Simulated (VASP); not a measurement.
A run of VASP 6.6.1 is set up as follows.

INCAR

```
SYSTEM = Mn
ALGO     = Normal         ! electronic algorithm
EDIFF    = 1E-7           ! SCF threshold, eV
ENCUT    = 520            ! plane-wave cutoff, eV
GGA      = PE             ! functional
ISIF     = 2              ! what is computed and relaxed
ISMEAR   = 0              ! smearing method
ISPIN    = 2              ! spin polarisation
LASPH    = .True.         ! aspherical terms in the spheres
LCHARG   = .False.        ! write CHGCAR
LMAXMIX  = 4              ! l up to which the mixer works
LORBIT   = 11             ! projections on sites
LREAL    = .False.        ! projectors in reciprocal space
LWAVE    = .False.        ! write WAVECAR
MAGMOM   = 0.94           ! initial moments
NBANDS   = 16             ! bands
NELM     = 150            ! most SCF steps
PREC     = Accurate       ! precision mode
SIGMA    = 0.1            ! smearing width, eV
```

KPOINTS

```
k-points
0
Gamma
  20 20 20
  0 0 0
```

Contents of POSCAR:

```
Mn
1.0
   -1.5405000000      1.5405000000      1.5405000000
    1.5405000000     -1.5405000000      1.5405000000
    1.5405000000      1.5405000000     -1.5405000000
Mn
1
Direct
    0.0000000000      0.0000000000      0.0000000000
```

Potentials or basis: VASP PAW PBE potentials, release 64 (Mn_pv).

Run with:

```sh
$ cat potpaw_PBE.64/Mn_pv/POTCAR > POTCAR
$ mpirun -np 1 vasp_std > vasp.out
```

(1) What does it give for the pressure?

(2) Predict the net moment.

(3) What does it give for the site moments?

Results:

(1) -35.2 GPa.

(2) 1.42 μB per cell.

(3) Mn +1.44 μB.

Caveat: the cell stands under tension.

The PBE single point behind this took 1.8 min on one MPI rank of virtual AMD Turin. The host was shared, so the time is rough.
